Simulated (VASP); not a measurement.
# MnAs (P6_3/mmc) in VASP: further runs

MnAs is run at these levels: PBEsol; tasks: single point.

Program: VASP 6.6.1. These are calculated values, not measurements. Logs are shortened: lines on timing, memory, paths and dates and some standing lists are left out, and cuts for length are marked.

## 1. The cell of the first run

The structure is hexagonal, space group P6_3/mmc (No. 194). Conventional cell: a = 3.461 Å, b = 3.461 Å, c = 5.228 Å, α = 90.00°, β = 90.00°, γ = 120.00°. Mn (site symmetry -3m) has 6 As at 2.39 Å and 2 Mn at 2.61 Å within 3.2 Å. As (site symmetry -6m2) has 6 Mn at 2.39 Å and 6 As at 3.29 Å within 3.3 Å.

## 2. Single point, PBEsol, collinear spin, ferromagnetic start

File INCAR:

```
SYSTEM = MnAs
PREC = Accurate
ENCUT = 520
EDIFF = 1E-7
ISMEAR = -1
SIGMA = 0.1
LREAL = .False.
LASPH = .True.
NELM = 150
ALGO = Normal
ISIF = 2
LWAVE = .False.
LCHARG = .True.
ISPIN = 2
MAGMOM = 2.4 2.4 0 0
LORBIT = 11
LMAXMIX = 4
GGA = PS
LELF = .True.
LVHAR = .True.
NBANDS = 30
```

File KPOINTS:

```
Automatic mesh
0
Gamma
  10 10 6
  0 0 0
```

File POSCAR:

```
MnAs
1.0
    3.4606260864      0.0000000000      0.0000000000
   -1.7303130432      2.9969901039      0.0000000000
    0.0000000000      0.0000000000      5.2282586971
Mn As
2 2
Direct
    0.0000000000      0.0000000000      0.0000000000
    0.0000000000      0.0000000000      0.5000000000
    0.3333333333      0.6666666667      0.2500000000
    0.6666666667      0.3333333333      0.7500000000
```

Potentials or basis: VASP PAW PBE potentials, release 64 (Mn_pv, As).

Launch:

```
$ cat potpaw_PBE.64/Mn_pv/POTCAR potpaw_PBE.64/As/POTCAR > POTCAR
$ mpirun -np 1 vasp_std > vasp.out
```

OUTCAR:

```text
SYSTEM = MnAs
   PREC = Accurate
   ENCUT = 520
   EDIFF = 1E-7
   ISMEAR = -1
   LREAL = .False.
   LASPH = .True.
   NELM = 150
   ISIF = 2
   ISPIN = 2
   LORBIT = 11
   GGA = PS

 ion  position               nearest neighbor table
   1  0.000  0.000  0.000-   3 2.39   4 2.39   4 2.39   3 2.39   4 2.39   3 2.39   2 2.61   2 2.61

   2  0.000  0.000  0.500-   3 2.39   4 2.39   4 2.39   3 2.39   4 2.39   3 2.39   1 2.61   1 2.61

   3  0.333  0.667  0.250-   1 2.39   2 2.39   1 2.39   2 2.39   1 2.39   2 2.39
   4  0.667  0.333  0.750-   1 2.39   2 2.39   1 2.39   2 2.39   1 2.39   2 2.39

  LATTYP: Found a hexagonal cell.
 ALAT       =     3.4606260864
 C/A-ratio  =     1.5107840508

  Lattice vectors:

 A1 = (   3.4606260864,   0.0000000000,   0.0000000000)
 A2 = (  -1.7303130432,   2.9969901039,   0.0000000000)
 A3 = (   0.0000000000,   0.0000000000,   5.2282586971)

Analysis of symmetry for initial positions (statically):
=====================================================================
 Subroutine PRICEL returns:
 Original cell was already a primitive cell.

 Routine SETGRP: Setting up the symmetry group for a
 hexagonal supercell.

 Subroutine GETGRP returns: Found 24 space group operations
 (whereof 12 operations were pure point group operations)
 out of a pool of 24 trial point group operations.

The static configuration has the point symmetry D_3d.
 The point group associated with its full space group is D_6h.

Analysis of symmetry for dynamics (positions and initial velocities):
=====================================================================
 Subroutine PRICEL returns:
 Original cell was already a primitive cell.

 Routine SETGRP: Setting up the symmetry group for a
 hexagonal supercell.

 Subroutine GETGRP returns: Found 24 space group operations
 (whereof 12 operations were pure point group operations)
 out of a pool of 24 trial point group operations.

The dynamic configuration has the point symmetry D_3d.
 The point group associated with its full space group is D_6h.

Analysis of structural, dynamic, and magnetic symmetry:
=====================================================================
 Subroutine PRICEL returns:
 Original cell was already a primitive cell.

 Routine SETGRP: Setting up the symmetry group for a
 hexagonal supercell.

 Subroutine GETGRP returns: Found 24 space group operations
 (whereof 12 operations were pure point group operations)
 out of a pool of 24 trial point group operations.

The overall configuration has the point symmetry D_3d.
 The point group associated with its full space group is D_6h.

 Subroutine INISYM returns: Found 24 space group operations
 (whereof 12 operations are pure point group operations),
 and found     1 'primitive' translations

----------------------------------------------------------------------------------------

                                     Primitive cell

  volume of cell :      54.2247

  direct lattice vectors                    reciprocal lattice vectors
     3.460626086  0.000000000  0.000000000     0.288965053  0.166834051  0.000000000
    -1.730313043  2.996990104  0.000000000     0.000000000  0.333668102  0.000000000
     0.000000000  0.000000000  5.228258697     0.000000000  0.000000000  0.191268271

  length of vectors
     3.460626086  3.460626086  5.228258697     0.333668102  0.333668102  0.191268271

  position of ions in fractional coordinates (direct lattice)
     0.000000000  0.000000000  0.000000000
     0.000000000  0.000000000  0.500000000
     0.333333333  0.666666667  0.250000000
     0.666666667  0.333333333  0.750000000

  ion indices of the primitive-cell ions
   primitive index   ion index
                 1           1
                 2           2
                 3           3
                 4           4

----------------------------------------------------------------------------------------

 KPOINTS: Automatic mesh

Automatic generation of k-mesh.
 Grid dimensions read from file:
 generate k-points for:   10   10    6

 Generating k-lattice:

  Cartesian coordinates                     Fractional coordinates (reciprocal lattice)
     0.028896505  0.016683405  0.000000000     0.100000000 -0.000000000  0.000000000
     0.000000000  0.033366810  0.000000000     0.000000000  0.100000000  0.000000000
     0.000000000  0.000000000  0.031878045     0.000000000  0.000000000  0.166666667

  Length of vectors
     0.033366810  0.033366810  0.031878045

  Shift w.r.t. Gamma in fractional coordinates (k-lattice)
     0.000000000  0.000000000  0.000000000

 Subroutine IBZKPT returns following result:
 ===========================================

 Found     56 irreducible k-points:

 Following reciprocal coordinates:
            Coordinates               Weight
  0.000000  0.000000  0.000000      1.000000
  0.100000 -0.000000  0.000000      6.000000
  0.200000 -0.000000  0.000000      6.000000
  0.300000 -0.000000  0.000000      6.000000
  0.400000  0.000000  0.000000      6.000000
  0.500000  0.000000  0.000000      3.000000
[... 16 lines left out ...]
  0.300000  0.100000  0.166667     24.000000
  0.400000  0.100000  0.166667     24.000000
 [... further k-points ...]
   k-points           NKPTS =     56   k-points in BZ     NKDIM =     56   number of bands    NBANDS=     30
   number of dos      NEDOS =    301   number of ions     NIONS =      4
   total plane-waves  NPLWV =  31360
   dimension x,y,z NGX =    28 NGY =   28 NGZ =   40
   dimension x,y,z NGXF=    56 NGYF=   56 NGZF=   80
   ions per type =               2   2
   NGX,Y,Z   is equivalent  to a cutoff of  13.45, 13.45, 12.72 a.u.
   NGXF,Y,Z  is equivalent  to a cutoff of  26.90, 26.90, 25.44 a.u.
 SYSTEM =  MnAs
   PREC   = accura    normal or accurate (medium, high low for compatibility)
   ISTART =      0    job   : 0-new  1-cont  2-samecut
   ICHARG =      2    charge: 1-file 2-atom 10-const
   ISPIN  =      2    spin polarized calculation?
   LNONCOLLINEAR =      F non collinear calculations
   LSORBIT =      F    spin-orbit coupling
   LASPH  =      T    aspherical Exc in radial PAW
   ENCUT  =  520.0 eV  38.22 Ry    6.18 a.u.   6.43  6.43  9.72*2*pi/ulx,y,z
   NELM   =    150;   NELMIN=  2; NELMDL= -5     # of ELM steps
   EDIFF  = 0.1E-06   stopping-criterion for ELM
   LREAL  =      F    real-space projection
   EDIFFG = 0.1E-05   stopping-criterion for IOM
   NSW    =      0    number of steps for IOM
   IBRION =     -1    ionic relax: 0-MD 1-quasi-New 2-CG
   NFREE  =      0    steps in history (QN), initial steepest desc. (CG)
   ISIF   =      2    stress and relaxation
   ISYM   =      2    0-nonsym 1-usesym 2-fastsym
   POTIM  = 0.5000    time-step for ionic-motion
   TEBEG  =    0.0;   TEEND  =   0.0 temperature during run
   PSTRESS=    0.0 pullay stress
   NELECT =      36.0000    total number of electrons
   NUPDOWN=      -1.0000    fix difference up-down
   EMIN   =  10.00;   EMAX   =-10.00  energy-range for DOS
   EFERMI =   0.00;   METHOD = LEGACY
   ISMEAR =    -1;   SIGMA  =   0.10  broadening in eV -4-tet -1-fermi 0-gaus
   EFERMI_NEDOS =   21; number of points for ismear=-14 and -15
   IALGO  =     38    algorithm
   IMIX   =      4    mixing-type and parameters
     AMIX     =   0.40;   BMIX     =  1.00
     AMIX_MAG =   1.60;   BMIX_MAG =  1.00
  volume/ion in A,a.u.               =      13.56        91.48
  Fermi-wavevector in a.u.,A,eV,Ry     =   1.428159  2.698830 27.750972  2.039639
  Thomas-Fermi vector in A             =   2.548251
   LORBIT       =     11    0 simple, 1 ext, 2 COOP (PROOUT), +10 PAW based schemes
   GGA     = PS    functional components
   LHFCALC =     F    Hartree Fock is set to
   AEXX    =    0.0000 exact exchange contribution
   IVDW    =     0    specifies the selected vdW correction
   LEPSILON=     F    determine dielectric tensor
   LRPA    =     F    only Hartree local field effects (RPA)
 spin polarized calculation
  energy-cutoff  :      520.00
  volume of cell :       54.22
 maximum number of plane-waves:      1495
 NGX is ok and might be reduce to    28

 number of electron      35.9999981 magnetization       3.8566427

 Free energy of the ion-electron system (eV)
  ---------------------------------------------------
  ext. energy  EPLUGINS =         0.00000000
  ---------------------------------------------------
  free energy    TOTEN  =       -30.43503050 eV

  energy without entropy =      -30.32096534  energy(sigma->0) =      -30.37799792

 E-fermi :   9.1277     XC(G=0): -12.4441

 val. band max:        9.1024685144   @ k =   0.4000   0.1000   0.3333
 cond. band min:       9.1309067312   @ k =   0.3000   0.3000   0.3333
 fundamental gap:      0.0284382168
 Fermi energy:         9.1276910687

 spin component 1

 k-point     1 :       0.0000    0.0000    0.0000
  band No.  band energies     occupation
      1     -39.8405      1.00000
      2     -39.8283      1.00000
      3     -39.8283      1.00000
      4     -39.8010      1.00000
      5     -39.8010      1.00000
      6     -39.5868      1.00000
[... 781 lines left out ...]
     29      20.0437      0.00000
     30      21.2663      0.00000

 [... further k-points ...]

 spin component 2

 k-point     1 :       0.0000    0.0000    0.0000
  band No.  band energies     occupation
      1     -37.9429      1.00000
      2     -37.7205      1.00000
      3     -37.7205      1.00000
      4     -37.6901      1.00000
      5     -37.6901      1.00000
      6     -37.6661      1.00000
[... 781 lines left out ...]
     29      20.2794      0.00000
     30      21.4916      0.00000

 [... further k-points ...]

------------------------ aborting loop because EDIFF is reached ----------------------------------------

  FORCE on cell =-STRESS in cart. coord.  units (eV):
  Direction    XX          YY          ZZ          XY          YZ          ZX
  --------------------------------------------------------------------------------------
  -------------------------------------------------------------------------------------
  Total        3.5179569      3.5179569      3.5388249     -0.0000000      0.0000000      0.0000000
  in kB      103.9451055    103.9451055    104.5616915     -0.0000000      0.0000000      0.0000000
  external PRESSURE =     104.1506342 kB  Pullay stress =       0.0000000 kB

 VOLUME and BASIS-vectors are now :
 -----------------------------------------------------------------------------
  energy-cutoff  :      520.00
  volume of cell :       54.22
      direct lattice vectors                 reciprocal lattice vectors
     3.460626086  0.000000000  0.000000000     0.288965053  0.166834051  0.000000000
    -1.730313043  2.996990104  0.000000000     0.000000000  0.333668102  0.000000000
     0.000000000  0.000000000  5.228258697     0.000000000  0.000000000  0.191268271

 POSITION                                       TOTAL-FORCE (eV/Angst)
 -----------------------------------------------------------------------------------
      0.00000      0.00000      0.00000         0.000000      0.000000      0.000000
      0.00000      0.00000      2.61413         0.000000      0.000000      0.000000
     -0.00000      1.99799      1.30706         0.000000      0.000000     -0.000000
      1.73031      0.99900      3.92119        -0.000000      0.000000      0.000000
 -----------------------------------------------------------------------------------
    total drift:                               -0.000000      0.000000     -0.000000

  FREE ENERGIE OF THE ION-ELECTRON SYSTEM (eV)
  ---------------------------------------------------
  free  energy   TOTEN  =       -30.4350305012 eV

  energy  without entropy=      -30.3209653428  energy(sigma->0) =      -30.37799792

 total charge

# of ion       s       p       d       tot
------------------------------------------
    1        0.335   6.349   5.307  11.990
    2        0.335   6.349   5.307  11.990
    3        1.207   1.605   0.102   2.914
    4        1.207   1.605   0.102   2.914
--------------------------------------------------
tot          3.083  15.906  10.819  29.807

 magnetization (x)

# of ion       s       p       d       tot
------------------------------------------
    1        0.023   0.019   1.934   1.976
    2        0.023   0.019   1.934   1.976
    3       -0.007  -0.073   0.005  -0.076
    4       -0.007  -0.073   0.005  -0.076
--------------------------------------------------
tot          0.031  -0.109   3.878   3.800
```

It took 3.4 min on 1 thread of Intel Xeon 8481C, shared host; peak memory 0.29 GiB.

Results:

```
Free energy                                           : -30.4350 eV
Pressure                                              : 10.4 GPa
Net moment                                            : 3.86 μB per cell
Site moments                                          : Mn +1.98; As -0.08 μB
Valence electrons inside the program's atomic spheres : Mn 11.99; As 2.91
```

Caveat: the cell stands under pressure; the PAW data sets were made with another functional, which shifts forces and pressure a little; the run started ferromagnetic, and an antiferromagnetic order may lie lower in energy.

## 3. Single point, PBEsol, collinear spin, ferromagnetic start

This run uses another cell than the first one, of 14.73 Å³/atom.

File INCAR:

```
SYSTEM = MnAs
ALGO = Normal
EDIFF = 1E-7
ENCUT = 520
GGA = PS
ISIF = 2
ISMEAR = -1
ISPIN = 2
LASPH = .True.
LCHARG = .False.
LMAXMIX = 4
LORBIT = 11
LREAL = .False.
LWAVE = .False.
MAGMOM = 4 4 0 0
NBANDS = 30
NELM = 150
PREC = Accurate
SIGMA = 0.1
```

File KPOINTS:

```
k-points
0
Gamma
  10 10 6
  0 0 0
```

File POSCAR:

```
MnAs
1.0
    3.5707637032      0.0000000000      0.0000000000
   -1.7853818516      3.0923720779      0.0000000000
    0.0000000000      0.0000000000      5.3362912738
Mn As
2 2
Direct
    0.0000000000      0.0000000000      0.0000000000
    0.0000000000      0.0000000000      0.5000000000
    0.3333333333      0.6666666667      0.2500000000
    0.6666666667      0.3333333333      0.7500000000
```

Potentials or basis: VASP PAW PBE potentials, release 64 (Mn_pv, As).

Launch:

```
$ cat potpaw_PBE.64/Mn_pv/POTCAR potpaw_PBE.64/As/POTCAR > POTCAR
$ mpirun -np 1 vasp_std > vasp.out
```

Wall time 3.4 min (1 thread of Intel Xeon 8481C, shared host); peak memory 0.3 GiB.

The run converged. Its results:

* Free energy: -30.5802 eV
* Pressure: 0.3 GPa
* Net moment: 4.80 μB per cell
* Site moments: Mn +2.45; As -0.09 μB
* Valence electrons inside the program's atomic spheres: Mn 11.82; As 2.85

Levels at points of the mesh, in eV from the Fermi level:
Spin up:
```csv
k point,band 19,band 20,band 21,band 22,band 23,band 24
"(0.00, 0.00, 0.00)",0.48,0.76,0.76,2.11,3.74,3.74
"(0.50, 0.00, 0.00)",-1.62,-1.31,-1.09,0.35,1.99,4.16
"(0.00, 0.00, 0.50)",-0.43,-0.43,2.75,2.75,2.75,2.75
"(0.50, 0.00, 0.50)",-1.49,-1.49,0.92,0.92,2.24,2.24
```
Spin down:
| k point | band 14 | band 15 | band 16 | band 17 | band 18 | band 19 |
| --- | --- | --- | --- | --- | --- | --- |
| (0.00, 0.00, 0.00) | -0.74 | -0.38 | -0.38 | 0.79 | 0.79 | 1.09 |
| (0.50, 0.00, 0.00) | -2.28 | -2.02 | 0.39 | 0.42 | 0.46 | 0.54 |
| (0.00, 0.00, 0.50) | -2.49 | -0.05 | -0.05 | -0.05 | -0.05 | 0.77 |
| (0.50, 0.00, 0.50) | -2.61 | -0.47 | -0.47 | 0.64 | 0.64 | 0.76 |

Caveat: the PAW data sets were made with another functional, which shifts forces and pressure a little; the run started ferromagnetic, and an antiferromagnetic order may lie lower in energy.

(Part 1 of 2 ends here.)
